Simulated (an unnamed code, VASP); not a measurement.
Si in VASP and in the unnamed code

File INCAR:

```
SYSTEM = Si
ALGO = Normal
EDIFF = 1E-7
ENCUT = 520
GGA = PE
ISIF = 2
ISMEAR = 0
LASPH = .TRUE.
LCHARG = .FALSE.
LREAL = .FALSE.
LWAVE = .FALSE.
NBANDS = 26
NELM = 100
PREC = Accurate
SIGMA = 0.2
```

Contents of KPOINTS:

```
k-points
0
G
  4 4 4
  0 0 0
```

The input POSCAR:

```
Si
1.0
    5.0646704899      0.0000000000      0.0000000000
    0.0000000000      5.0646704899      0.0000000000
    0.0000000000      0.0000000000      5.0646704899
Si
8
Direct
    0.0000000000      0.0000000000      0.0000000000
    0.0000000000      0.0000000000      0.5000000000
    0.0000000000      0.5000000000      0.0000000000
    0.0000000000      0.5000000000      0.5000000000
    0.5000000000      1.0000000000      0.0000000000
    0.5000000000      1.0000000000      0.5000000000
    0.5000000000      0.5000000000      0.0000000000
    0.5000000000      0.5000000000      0.5000000000
```

Input for the unnamed code:

```yaml
crystal:
  lattice:
    - [5.0646704899, 0.0, 0.0]
    - [0.0, 5.0646704899, 0.0]
    - [0.0, 0.0, 5.0646704899]
  atoms:
    - { symbol: Si, position: [0.0, 0.0, 0.0] }
    - { symbol: Si, position: [0.0, 0.0, 0.5] }
    - { symbol: Si, position: [0.0, 0.5, 0.0] }
    - { symbol: Si, position: [0.0, 0.5, 0.5] }
    - { symbol: Si, position: [0.5, 1.0, 0.0] }
    - { symbol: Si, position: [0.5, 1.0, 0.5] }
    - { symbol: Si, position: [0.5, 0.5, 0.0] }
    - { symbol: Si, position: [0.5, 0.5, 0.5] }
basis:
  ecutwfc: 420
kpoints:
  mp_grid: { grid: [4, 4, 4] }
hamiltonian:
  xc: pbe
scf:
  occupations: { method: gaussian, width: 0.2 }
  lower_state_search: "off"
output:
  forces: true
  stress: true
  eigenvalues: true
```

Alike in both runs: task single point; functional PBE; k mesh 4 × 4 × 4; occupations gaussian, width 0.2 eV; no spin polarisation.

|  | VASP | unnamed code |
| --- | --- | --- |
| version | VASP 6.6.1 | unnamed code |
| potentials or method | VASP PAW PBE potentials, release 64 (Si) | scalar-relativistic, plane waves, PAW |
| plane-wave cutoff (eV) | 520 | 420 |
| valence electrons in the cell | 32 | 32 |

|  | VASP | unnamed code | unnamed code less VASP |
| --- | --- | --- | --- |
| gap on the k mesh at the Fermi level (eV) | none | none | - |
| pressure (GPa) | 0.2 | 0.2 | +0.05 |

A gap of «none» marks a metal or a gap that the smearing closes. The functional is the same, so the differences come from potentials, cutoffs and numerics.

Time and hardware:

- unnamed code: 4.5 s of wall time on 1 thread of an Intel Xeon at 2.5 GHz (Skylake/Cascade Lake), started by `dft run input.yaml --threads 1 --pin off --max-ram 2560MiB --backend cpu --events-out ev --progress --plain --runs-dir out`.

Each time is that of a single run on a shared host, so it is rough. A time includes anything else that the run computed. The unnamed code was a development build. These times show the scale of the cost.
